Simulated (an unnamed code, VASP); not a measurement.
## Two plane-wave programs on HgTe

```
Te Hg
1.0
     6.51177    0.00000    0.00000
    -3.25589    7.28038    0.00000
     0.00000    0.00000   24.46450
Te Hg
7 7
Direct
  0.70875 0.75329 0.32266
  0.24972 0.07033 0.36464
  0.00410 0.48085 0.42553
  0.69638 0.90141 0.48816
  0.42959 0.31333 0.54922
  0.13567 0.68094 0.60433
  0.76345 0.09506 0.68511
  0.58148 0.40839 0.35632
  0.38608 0.78727 0.38539
  0.11464 0.19065 0.45893
  0.86286 0.64155 0.50693
  0.53641 0.01717 0.57790
  0.11316 0.30932 0.62062
  0.91771 0.85043 0.65426
```

Alike in both runs: functional PBEsol; k mesh 6 × 5 × 1; occupations gaussian, width 0.1 eV; no spin polarisation.

The unnamed code relaxed the structure, and its values are those at the end. VASP's run is a single point on that final structure, the one shown.

|  | VASP | unnamed code |
| --- | --- | --- |
| version | VASP 6.6.1 | unnamed code |
| potentials or method | VASP PAW PBE potentials, release 64 (Te, Hg), cutoff 400 eV | scalar-relativistic, plane waves, PAW |
| valence electrons in the cell | 126 | 252 |

|  | VASP | unnamed code | unnamed code less VASP |
| --- | --- | --- | --- |
| gap on the k mesh at the Fermi level (eV) | 0.30 | 0.30 | +0.006 |
| least direct gap on the mesh (eV) | 0.31 | 0.31 | +0.006 |
| rms of the force components (eV/Å) | 0.023 | 0.008 | -0.0152 |

VASP's potentials were made for PBE, not for PBEsol. With one functional, cell and mesh, what is left measures potentials, basis and numerics. VASP's potentials hold 126 valence electrons a cell and the unnamed code's 252, so a difference there can come from the potentials and not from the codes. The unnamed code's warnings: xc potential rough in thin density.

Spin-orbit coupling is off throughout.

How long it took:

- unnamed code: 12 min of wall time on 8 threads of an Arm Neoverse V2, started by `dft run input.yaml --threads 8 --pin off --max-ram 15360MiB --backend cpu --events-out ev --progress --plain --runs-dir out`.

Each time is that of a single run on a host shared with other jobs, which can slow it. The unnamed code's time covers its whole relaxation, of 12 steps. The unnamed code was a development build.
